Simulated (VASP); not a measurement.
# Tl4Se3 (a cell with a defect) in VASP: a series of runs

Runs on Tl4Se3 (a cell with a defect). Level: LDA. Tasks: single point.

Everything below comes from runs of VASP 6.6.1. Logs are shortened: lines on timing, memory, paths and dates and some standing lists are left out, and cuts for length are marked.

**1. The cell of the first run**

The cell holds a defect, 7 atoms: a = 6.754 Å, b = 6.754 Å, c = 6.754 Å, α = 106.01°, β = 106.01°, γ = 116.64°.

**2. Single point, LDA**

Contents of INCAR:

```
PREC = Accurate
ENCUT = 400
EDIFF = 1E-6
ISMEAR = 1
SIGMA = 0.114
LREAL = False
LASPH = True
NELM = 120
ALGO = Normal
ISIF = 2
LWAVE = False
LCHARG = False
GGA = CA
NBANDS = 44
GGA_COMPAT = False
```

Contents of KPOINTS:

```
Automatic mesh
0
Gamma
  3 3 3
```

Contents of POSCAR:

```
Tl4Se3
1.0
   -4.0640430000      4.0640430000      3.5471690000
    4.0640430000     -4.0640430000      3.5471690000
    4.0640430000      4.0640430000     -3.5471690000
Tl Se
4 3
Direct
    0.2719382218      0.2156564600     -0.0627410930
    0.7350362796      0.7643150052      0.0411678715
    0.6663096340      0.3229579520      0.5595496898
    0.2450328438      0.6308983477      0.4363733356
    0.7324533660      0.2244775646      0.9018963382
    0.2737548927      0.9297379864      0.1896494451
    0.8616563040      0.7261909559      0.5181522440
```

Potentials or basis: VASP PAW LDA potentials, release 64 (Tl_d, Se).

Started as:

```
$ cat potpaw_LDA.64/Tl_d/POTCAR potpaw_LDA.64/Se/POTCAR > POTCAR
$ mpirun -np 1 vasp_std > vasp.out
```

OUTCAR:

```text
PREC = Accurate
   ENCUT = 400
   EDIFF = 1E-6
   ISMEAR = 1
   LREAL = False
   LASPH = True
   NELM = 120
   ISIF = 2
   GGA = CA

 ion  position               nearest neighbor table
   1  0.272  0.216  0.937-   6 2.91   7 2.99   5 3.16   2 3.31   4 3.85   2 3.95   3 3.96
   2  0.735  0.764  0.041-   6 3.04   7 3.21   1 3.31   3 3.50   1 3.95   4 4.04
   3  0.666  0.323  0.560-   5 2.56   7 2.58   6 2.59   2 3.50   4 3.91   1 3.96   4 3.97
   4  0.245  0.631  0.436-   6 2.93   7 3.08   5 3.42   1 3.85   3 3.91   3 3.97   2 4.04
   5  0.732  0.224  0.902-   3 2.56   1 3.16   4 3.42
   6  0.274  0.930  0.190-   3 2.59   1 2.91   4 2.93   2 3.04
   7  0.862  0.726  0.518-   3 2.58   1 2.99   4 3.08   2 3.21

  LATTYP: Found a body centered tetragonal cell.
 ALAT       =     8.1280860000
 C/A-ratio  =     0.8728177827

  Lattice vectors:

 A1 = (  -4.0640430000,   4.0640430000,   3.5471690000)
 A2 = (   4.0640430000,  -4.0640430000,   3.5471690000)
 A3 = (   4.0640430000,   4.0640430000,  -3.5471690000)

Analysis of symmetry for initial positions (statically):
=====================================================================
 Subroutine PRICEL returns:
 Original cell was already a primitive cell.

 Routine SETGRP: Setting up the symmetry group for a
 body centered tetragonal supercell.

 Subroutine GETGRP returns: Found  1 space group operations
 (whereof  1 operations were pure point group operations)
 out of a pool of 16 trial point group operations.

The static configuration has the point symmetry C_1 .

Analysis of symmetry for dynamics (positions and initial velocities):
=====================================================================
 Subroutine PRICEL returns:
 Original cell was already a primitive cell.

 Routine SETGRP: Setting up the symmetry group for a
 body centered tetragonal supercell.

 Subroutine GETGRP returns: Found  1 space group operations
 (whereof  1 operations were pure point group operations)
 out of a pool of 16 trial point group operations.

The dynamic configuration has the point symmetry C_1 .

 Subroutine INISYM returns: Found  1 space group operations
 (whereof  1 operations are pure point group operations),
 and found     1 'primitive' translations

----------------------------------------------------------------------------------------

                                     Primitive cell

  volume of cell :     234.3465

  direct lattice vectors                    reciprocal lattice vectors
    -4.064043000  4.064043000  3.547169000     0.000000000  0.123030194  0.140957479
     4.064043000 -4.064043000  3.547169000     0.123030194  0.000000000  0.140957479
     4.064043000  4.064043000 -3.547169000     0.123030194  0.123030194  0.000000000

  length of vectors
     6.753909899  6.753909899  6.753909899     0.187097407  0.187097407  0.173990969

  position of ions in fractional coordinates (direct lattice)
     0.271938222  0.215656460  0.937258907
     0.735036280  0.764315005  0.041167872
     0.666309634  0.322957952  0.559549690
     0.245032844  0.630898348  0.436373336
     0.732453366  0.224477565  0.901896338
     0.273754893  0.929737986  0.189649445
     0.861656304  0.726190956  0.518152244

  ion indices of the primitive-cell ions
   primitive index   ion index
                 1           1
                 2           2
                 3           3
                 4           4
                 5           5
                 6           6
                 7           7

----------------------------------------------------------------------------------------

 KPOINTS: Automatic mesh

Automatic generation of k-mesh.
 Grid dimensions read from file:
 generate k-points for:    3    3    3

 Generating k-lattice:

  Cartesian coordinates                     Fractional coordinates (reciprocal lattice)
     0.000000000  0.041010065  0.046985826     0.333333333  0.000000000  0.000000000
     0.041010065  0.000000000  0.046985826     0.000000000  0.333333333  0.000000000
     0.041010065  0.041010065  0.000000000     0.000000000  0.000000000  0.333333333

  Length of vectors
     0.062365802  0.062365802  0.057996990

  Shift w.r.t. Gamma in fractional coordinates (k-lattice)
     0.000000000  0.000000000  0.000000000

 Subroutine IBZKPT returns following result:
 ===========================================

 Found     14 irreducible k-points:

 Following reciprocal coordinates:
            Coordinates               Weight
  0.000000  0.000000  0.000000      1.000000
  0.333333  0.000000  0.000000      2.000000
  0.333333  0.000000 -0.333333      2.000000
  0.000000  0.333333 -0.333333      2.000000
  0.000000  0.333333  0.000000      2.000000
  0.333333  0.333333  0.000000      2.000000
 -0.333333 -0.000000 -0.333333      2.000000
  0.333333  0.333333  0.333333      2.000000
 -0.000000 -0.333333 -0.333333      2.000000
 -0.333333  0.333333  0.000000      2.000000
  0.000000  0.000000  0.333333      2.000000
 -0.333333  0.333333  0.333333      2.000000
  0.333333 -0.333333  0.333333      2.000000
 -0.333333 -0.333333  0.333333      2.000000
   k-points           NKPTS =     14   k-points in BZ     NKDIM =     14   number of bands    NBANDS=     44
   number of dos      NEDOS =    301   number of ions     NIONS =      7
   total plane-waves  NPLWV = 110592
   dimension x,y,z NGX =    48 NGY =   48 NGZ =   48
   dimension x,y,z NGXF=    96 NGYF=   96 NGZF=   96
   ions per type =               4   3
   NGX,Y,Z   is equivalent  to a cutoff of  11.82, 11.82, 11.82 a.u.
   NGXF,Y,Z  is equivalent  to a cutoff of  23.63, 23.63, 23.63 a.u.
 SYSTEM =  unknown system
   PREC   = accura    normal or accurate (medium, high low for compatibility)
   ISTART =      0    job   : 0-new  1-cont  2-samecut
   ICHARG =      2    charge: 1-file 2-atom 10-const
   ISPIN  =      1    spin polarized calculation?
   LNONCOLLINEAR =      F non collinear calculations
   LSORBIT =      F    spin-orbit coupling
   LASPH  =      T    aspherical Exc in radial PAW
   ENCUT  =  400.0 eV  29.40 Ry    5.42 a.u.  11.01 11.01 11.01*2*pi/ulx,y,z
   NELM   =    120;   NELMIN=  2; NELMDL= -5     # of ELM steps
   EDIFF  = 0.1E-05   stopping-criterion for ELM
   LREAL  =      F    real-space projection
   EDIFFG = 0.1E-04   stopping-criterion for IOM
   NSW    =      0    number of steps for IOM
   IBRION =     -1    ionic relax: 0-MD 1-quasi-New 2-CG
   NFREE  =      0    steps in history (QN), initial steepest desc. (CG)
   ISIF   =      2    stress and relaxation
   ISYM   =      2    0-nonsym 1-usesym 2-fastsym
   POTIM  = 0.5000    time-step for ionic-motion
   TEBEG  =    0.0;   TEEND  =   0.0 temperature during run
   PSTRESS=    0.0 pullay stress
   NELECT =      70.0000    total number of electrons
   NUPDOWN=      -1.0000    fix difference up-down
   EMIN   =  10.00;   EMAX   =-10.00  energy-range for DOS
   EFERMI =   0.00;   METHOD = LEGACY
   ISMEAR =     1;   SIGMA  =   0.11  broadening in eV -4-tet -1-fermi 0-gaus
   EFERMI_NEDOS =   21; number of points for ismear=-14 and -15
   IALGO  =     38    algorithm
   IMIX   =      4    mixing-type and parameters
     AMIX     =   0.40;   BMIX     =  1.00
     AMIX_MAG =   1.60;   BMIX_MAG =  1.00
  volume/ion in A,a.u.               =      33.48       225.92
  Fermi-wavevector in a.u.,A,eV,Ry     =   1.094346  2.068014 16.294247  1.197593
  Thomas-Fermi vector in A             =   2.230649
   LORBIT       =      0    0 simple, 1 ext, 2 COOP (PROOUT), +10 PAW based schemes
   GGA     = CA    functional components
   LHFCALC =     F    Hartree Fock is set to
   AEXX    =    0.0000 exact exchange contribution
   IVDW    =     0    specifies the selected vdW correction
   LEPSILON=     F    determine dielectric tensor
   LRPA    =     F    only Hartree local field effects (RPA)
 non-spin polarized calculation
 Methfessel and Paxton  Order N= 1 SIGMA  =   0.11
  energy-cutoff  :      400.00
  volume of cell :      234.35
 maximum number of plane-waves:      4269
 NGX is ok and might be reduce to    48
   NGX = 23   NGY = 23   NGZ = 23

 number of electron      70.0000009 magnetization

 Free energy of the ion-electron system (eV)
  ---------------------------------------------------
  ext. energy  EPLUGINS =         0.00000000
  ---------------------------------------------------
  free energy    TOTEN  =       -24.93886195 eV

  energy without entropy =      -24.94075605  energy(sigma->0) =      -24.93949332

 E-fermi :   2.6940     XC(G=0):  -9.0091

 val. band max:        2.6179248176   @ k =  -0.3333  -0.3333   0.3333
 cond. band min:       3.5852619014   @ k =   0.3333   0.0000   0.0000
 fundamental gap:      0.9673370838
 Fermi energy:         2.6939981662

 k-point     1 :       0.0000    0.0000    0.0000
  band No.  band energies     occupation
      1     -10.2193      2.00000
      2      -9.9505      2.00000
      3      -9.6732      2.00000
      4      -8.6369      2.00000
      5      -8.6288      2.00000
      6      -8.4689      2.00000
[... 36 lines left out ...]
     43       8.0653      0.00000
     44       8.5639      0.00000

 k-point     2 :       0.3333    0.0000    0.0000
  band No.  band energies     occupation
      1     -10.1142      2.00000
      2      -9.9544      2.00000
      3      -9.6587      2.00000
      4      -8.6370      2.00000
      5      -8.6307      2.00000
      6      -8.4780      2.00000
[... 36 lines left out ...]
     43       7.5264      0.00000
     44       7.7281      0.00000

 k-point     3 :       0.3333    0.0000   -0.3333
  band No.  band energies     occupation
      1     -10.1085      2.00000
      2      -9.9696      2.00000
      3      -9.6912      2.00000
      4      -8.6329      2.00000
      5      -8.6299      2.00000
      6      -8.4441      2.00000
[... 506 lines left out ...]
     43       7.2855      0.00000
     44       7.8617      0.00000

 k-point    14 :      -0.3333   -0.3333    0.3333
  band No.  band energies     occupation
      1     -10.0120      2.00000
      2      -9.9741      2.00000
      3      -9.7016      2.00000
      4      -8.6358      2.00000
      5      -8.6304      2.00000
      6      -8.4596      2.00000
[... 36 lines left out ...]
     43       7.1462      0.00000
     44       7.5750      0.00000

------------------------ aborting loop because EDIFF is reached ----------------------------------------

  FORCE on cell =-STRESS in cart. coord.  units (eV):
  Direction    XX          YY          ZZ          XY          YZ          ZX
  --------------------------------------------------------------------------------------
  -------------------------------------------------------------------------------------
  Total       -1.8941759     -3.5528737     -2.0324558      0.6603247      0.3083562     -0.1143556
  in kB      -12.9500794    -24.2902449    -13.8954698      4.5145003      2.1081660     -0.7818251
  external PRESSURE =     -17.0452647 kB  Pullay stress =       0.0000000 kB

 VOLUME and BASIS-vectors are now :
 -----------------------------------------------------------------------------
  energy-cutoff  :      400.00
  volume of cell :      234.35
      direct lattice vectors                 reciprocal lattice vectors
    -4.064043000  4.064043000  3.547169000     0.000000000  0.123030194  0.140957479
     4.064043000 -4.064043000  3.547169000     0.123030194  0.000000000  0.140957479
     4.064043000  4.064043000 -3.547169000     0.123030194  0.123030194  0.000000000

 POSITION                                       TOTAL-FORCE (eV/Angst)
 -----------------------------------------------------------------------------------
      3.58033      4.03779     -1.59504        -0.001317     -0.052810     -0.033007
      0.28630      0.04832      5.17242         0.053499      0.114913     -0.041769
      0.87864      3.66943      1.52428         0.040765     -0.019580      0.021663
      3.34161      0.20527      1.55919         0.012801      0.001122      0.037653
      1.60091      5.72978      0.19522         0.030893      0.014340     -0.022456
      3.43669     -1.89520      3.59627        -0.156918     -0.017806      0.038095
      1.55526      2.65633      3.79439         0.020276     -0.040179     -0.000178
 -----------------------------------------------------------------------------------
    total drift:                                0.000495      0.000177      0.000136

  FREE ENERGIE OF THE ION-ELECTRON SYSTEM (eV)
  ---------------------------------------------------
  free  energy   TOTEN  =       -24.9388619485 eV

  energy  without entropy=      -24.9407560545  energy(sigma->0) =      -24.93949332
```

It took 55 s on 1 thread of Intel Xeon 6975P-C (Granite Rapids), shared host; peak memory 0.28 GiB.

What came out:

```
Free energy            : -24.9389 eV
Pressure               : -1.7 GPa
Largest force          : 0.162 eV/Å
Band gap on the k mesh : 0.97 eV
```

Forces in eV/Å, atoms in the order of the input:
```
Tl  -0.001 -0.053 -0.033
Tl   0.053  0.115 -0.042
Tl   0.041 -0.020  0.022
Tl   0.013  0.001  0.038
Se   0.031  0.014 -0.022
Se  -0.157 -0.018  0.038
Se   0.020 -0.040  0.000
```

Stress tensor (GPa, compression positive):
```
-1.30  0.45 -0.08
 0.45 -2.43  0.21
-0.08  0.21 -1.39
```

Levels at points of the mesh, in eV from the valence-band top:
```csv
k point,band 32,band 33,band 34,band 35,band 36,band 37,band 38,band 39
"(0.00, 0.00, 0.00)",-1.68,-1.41,-0.63,-0.10,1.25,2.22,2.79,3.40
```

Caveat: spin-orbit coupling is left out, which moves the levels of the heavy elements.

**3. Single point, LDA**

Contents of INCAR:

```
PREC = Accurate
ENCUT = 400
EDIFF = 1E-6
ISMEAR = 1
SIGMA = 0.114
LREAL = F
LASPH = T
NELM = 120
ALGO = Normal
ISIF = 2
LWAVE = F
LCHARG = F
NBANDS = 44
GGA_COMPAT = F
```

Contents of KPOINTS:

```
regular mesh
0
Gamma
  3 3 3
```

Contents of POSCAR:

```
Tl4Se3
1.0
   -4.0640430000      4.0640430000      3.5471690000
    4.0640430000     -4.0640430000      3.5471690000
    4.0640430000      4.0640430000     -3.5471690000
Tl Se
4 3
Direct
    0.3080125221      0.2401507893     -0.0316458266
    0.6887025439      0.7926993520     -0.0585004883
    0.6614151432      0.3284214962      0.5914355483
    0.2256289211      0.6252634723      0.4191889702
    0.7718872807      0.2459259412      0.9465169291
    0.2184067704      0.9778804029      0.2549900432
    0.8777659004      0.7274602811      0.5514399085
```

Potentials or basis: VASP PAW LDA potentials, release 64 (Tl_d, Se).

Started as:

```
$ cat potpaw_LDA.64/Tl_d/POTCAR potpaw_LDA.64/Se/POTCAR > POTCAR
$ mpirun -np 1 vasp_std > vasp.out
```

Run time: 61 s. Hardware: 1 thread of Intel Xeon 6975P-C (Granite Rapids), shared host; peak memory 0.28 GiB.

It converged, with:

| Item | Value |
| --- | --- |
| Free energy | -24.9034 eV |
| Pressure | -0.9 GPa |
| Largest force | 0.039 eV/Å |
| Band gap on the k mesh | 0.85 eV |

Forces in eV/Å, atoms in the order of the input:
```
Tl   0.008 -0.014  0.013
Tl   0.008 -0.004 -0.017
Tl  -0.003  0.024 -0.007
Tl  -0.004  0.020 -0.008
Se  -0.007  0.004  0.001
Se  -0.013 -0.023 -0.018
Se   0.011 -0.007  0.037
```

Stress tensor (GPa, compression positive):
```
-0.58  0.00  0.51
 0.00 -1.64 -0.17
 0.51 -0.17 -0.40
```

Levels at points of the mesh, in eV from the valence-band top:
```csv
k point,band 33,band 34,band 35,band 36,band 37,band 38
"(0.00, 0.00, 0.00)",-1.01,-0.72,0.00,0.92,2.23,2.68
```

Caveat: spin-orbit coupling is left out, which moves the levels of the heavy elements.

**4. Single point, LDA**

Contents of INCAR:

```
SYSTEM = Tl4Se3
ALGO = Normal ; EDIFF = 1E-6
ENCUT = 400 ; GGA_COMPAT = .False.
ISIF = 2 ; ISMEAR = 1
LASPH = .True. ; LCHARG = .True.
LELF = .True. ; LREAL = .False.
LVHAR = .True. ; LWAVE = .False.
NBANDS = 44 ; NELM = 120
PREC = Accurate ; SIGMA = 0.114
```

Contents of KPOINTS:

```
k-points
0
Gamma
  3 3 3
  0 0 0
```

Contents of POSCAR:

```
Tl4Se3
1.0
   -4.0640430000      4.0640430000      3.5471690000
    4.0640430000     -4.0640430000      3.5471690000
    4.0640430000      4.0640430000     -3.5471690000
Tl Se
4 3
Direct
    0.3520293780      0.2960251723     -0.0227570181
    0.7324879843      0.7916122357     -0.0901623088
    0.6624897399      0.2624988934      0.5402747953
    0.1962841851      0.6010979383      0.3919337222
    0.7379353132      0.2188203580      0.9571528894
    0.1208431439      1.1078741620      0.4421204451
    0.9153875641      0.7834406334      0.5442395664
```

Potentials or basis: VASP PAW LDA potentials, release 64 (Tl_d, Se).

Started as:

```
$ cat potpaw_LDA.64/Tl_d/POTCAR potpaw_LDA.64/Se/POTCAR > POTCAR
$ mpirun -np 1 vasp_std > vasp.out
```

OUTCAR:

```text
SYSTEM = Tl4Se3
   EDIFF = 1E-6
   ENCUT = 400
   ISIF = 2
   ISMEAR = 1
   LASPH = .True.
   LREAL = .False.
   NELM = 120
   PREC = Accurate

 ion  position               nearest neighbor table
   1  0.352  0.296  0.977-   5 2.91   6 3.11   7 3.12   2 3.43   4 3.69   2 3.83   3 3.93   3 4.08

   2  0.732  0.792  0.910-   5 2.80   7 3.05   6 3.15   1 3.43   3 3.48   4 3.65   1 3.83
   3  0.662  0.262  0.540-   5 2.84   6 3.13   7 3.14   2 3.48   4 3.75   4 3.89   1 3.93   1 4.08

[... 860 lines left out ...]
  Total       -2.4305608     -2.6019734     -1.9444605     -0.1708672      0.0828515      0.0661381
  in kB      -16.6172293    -17.7891409    -13.2938647     -1.1681828      0.5664382      0.4521719
  external PRESSURE =     -15.9000783 kB  Pullay stress =       0.0000000 kB

 VOLUME and BASIS-vectors are now :
 -----------------------------------------------------------------------------
  energy-cutoff  :      400.00
  volume of cell :      234.35
      direct lattice vectors                 reciprocal lattice vectors
    -4.064043000  4.064043000  3.547169000     0.000000000  0.123030194  0.140957479
     4.064043000 -4.064043000  3.547169000     0.123030194  0.000000000  0.140957479
     4.064043000  4.064043000 -3.547169000     0.123030194  0.123030194  0.000000000

 POSITION                                       TOTAL-FORCE (eV/Angst)
 -----------------------------------------------------------------------------------
      3.74395      4.19916     -1.16769         0.018744      0.000176     -0.003803
      3.93790      3.45734      2.17889         0.020242      0.009136     -0.021129
      0.57012      3.82128      1.36465        -0.018042     -0.000851      0.001536
      3.23802     -0.05234      1.43819        -0.002396      0.008203      0.013209
      1.78021      5.99962     -0.00141         0.002189      0.001086      0.015717
      1.74409      1.84950     -0.75698        -0.016801     -0.018729      0.044133
      1.67558      2.74805      4.09552        -0.003936      0.000980     -0.049663
 -----------------------------------------------------------------------------------
    total drift:                                0.000808     -0.000320     -0.000248

  FREE ENERGIE OF THE ION-ELECTRON SYSTEM (eV)
  ---------------------------------------------------
  free  energy   TOTEN  =       -25.0590916519 eV

  energy  without entropy=      -25.0620653229  energy(sigma->0) =      -25.06008288
```

stdout:

```text
POSCAR found type information on POSCAR TlSe
 POSCAR found :  2 types and       7 ions
 scaLAPACK will be used
 LDA part: xc-table for (Slater(with rela. corr.)+CA(PZ))
 , standard interpolation
 POSCAR, INCAR and KPOINTS ok, starting setup
 FFT: planning ... GRIDC
 FFT: planning ... GRID_SOFT
 FFT: planning ... GRID
 WAVECAR not read
 entering main loop
```

Run time: 65 s. Hardware: 1 thread of Intel Xeon 6975P-C (Granite Rapids), shared host; peak memory 0.28 GiB.

What came out:

```
Free energy            : -25.0591 eV
Pressure               : -1.6 GPa
Largest force          : 0.051 eV/Å
Band gap on the k mesh : 0.62 eV
```

Forces in eV/Å, atoms in the order of the input:
```
Tl   0.019  0.000 -0.004
Tl   0.020  0.009 -0.021
Tl  -0.018 -0.001  0.002
Tl  -0.002  0.008  0.013
Se   0.002  0.001  0.016
Se  -0.017 -0.019  0.044
Se  -0.004  0.001 -0.050
```

Levels at points of the mesh, in eV from the valence-band top:
```tsv
k point	band 33	band 34	band 35	band 36	band 37	band 38
(0.00, 0.00, 0.00)	-1.57	-0.95	-0.66	1.62	2.23	2.83
```

Caveat: spin-orbit coupling is left out, which moves the levels of the heavy elements.
